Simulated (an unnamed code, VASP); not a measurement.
## Co: VASP beside the unnamed code

File INCAR:

```
PREC = Accurate ; ENCUT = 520
EDIFF = 1E-7 ; ISMEAR = -1
SIGMA = 0.05 ; LREAL = False
LASPH = True ; NELM = 150
ALGO = Normal ; ISIF = 2
LWAVE = False ; LCHARG = False
ISPIN = 2 ; MAGMOM = 2 2 2 2
LORBIT = 11 ; LMAXMIX = 4
GGA = RP ; IVDW = 12
NBANDS = 30
```

The input KPOINTS:

```
Automatic mesh
0
Gamma
  12 12 4
```

POSCAR

```
Co
1.0
    2.5190164704      0.0000000000      0.0000000000
   -1.2595082352      2.1815322559      0.0000000000
    0.0000000000      0.0000000000      8.2468668932
Co
4
Direct
    0.6666666667      0.3333333333      0.7500000000
    0.0000000000      0.0000000000      0.5000000000
    0.3333333333      0.6666666667      0.2500000000
    0.0000000000      0.0000000000      0.0000000000
```

Contents of input.yaml:

```yaml
crystal:
  lattice:
    - [2.5190164704, 0.0, 0.0]
    - [-1.2595082352, 2.1815322559, 0.0]
    - [0.0, 0.0, 8.2468668932]
  atoms:
    - { symbol: Co, position: [0.6666666667, 0.3333333333, 0.75], spin: 2.0 }
    - { symbol: Co, position: [0.0, 0.0, 0.5], spin: 2.0 }
    - { symbol: Co, position: [0.3333333333, 0.6666666667, 0.25], spin: 2.0 }
    - { symbol: Co, position: [0.0, 0.0, 0.0], spin: 2.0 }
hamiltonian:
  xc: rpbe
  pseudopotentials: { kind: paw }
  dispersion: d3bj
magnetization:
  spin_polarized: true
kpoints:
  mp_grid: { grid: [12, 12, 4] }
scf:
  occupations: { method: fermi_dirac, width: 0.05 }
output:
  forces: true
  stress: true
  eigenvalues: true
```

Alike in both runs: task single point; functional RPBE; dispersion D3(BJ); k mesh 12 × 12 × 4; occupations fermi-dirac, width 0.05 eV; collinear spin.

|  | VASP | unnamed code |
| --- | --- | --- |
| version | VASP 6.6.1 | unnamed code |
| potentials or method | VASP PAW PBE potentials, release 64 (Co) | unnamed-code PAW |
| plane-wave cutoff (eV) | 520 | 420 |
| valence electrons in the cell | 36 | 68 |

|  | VASP | unnamed code | unnamed code less VASP |
| --- | --- | --- | --- |
| gap on the k mesh at the Fermi level (eV) | none | none | - |
| net moment per atom (μB) | 1.70 | 1.71 | +0.009 |
| size of the moment on the site where the two differ most (μB) | 1.74 | 1.80 | +0.062 |

VASP's potentials were made for PBE, not for RPBE. Site moments also hang on the region over which each program counts them. A gap of «none» marks a metal or a gap that the smearing closes. VASP's potentials hold 36 valence electrons a cell and the unnamed code's 68, so a difference there can come from the potentials and not from the codes.

Time and hardware:

|  | VASP | unnamed code |
| --- | --- | --- |
| wall time | not given | 28 s |
| run on | 1 core | 2 threads |
| processor | Intel Xeon Platinum 8488C (Sapphire Rapids) | Intel Xeon at 2.5 GHz (Skylake/Cascade Lake) |
| launch command | `mpirun -np 1 vasp_std > vasp.out` | `dft run input.yaml --threads 2 --pin off --max-ram 5120MiB --backend cpu --events-out ev --progress --plain --runs-dir out` |

Each run was timed once on a host shared with other jobs, which can slow it. A time includes anything else that the run computed. The unnamed code was a development build.
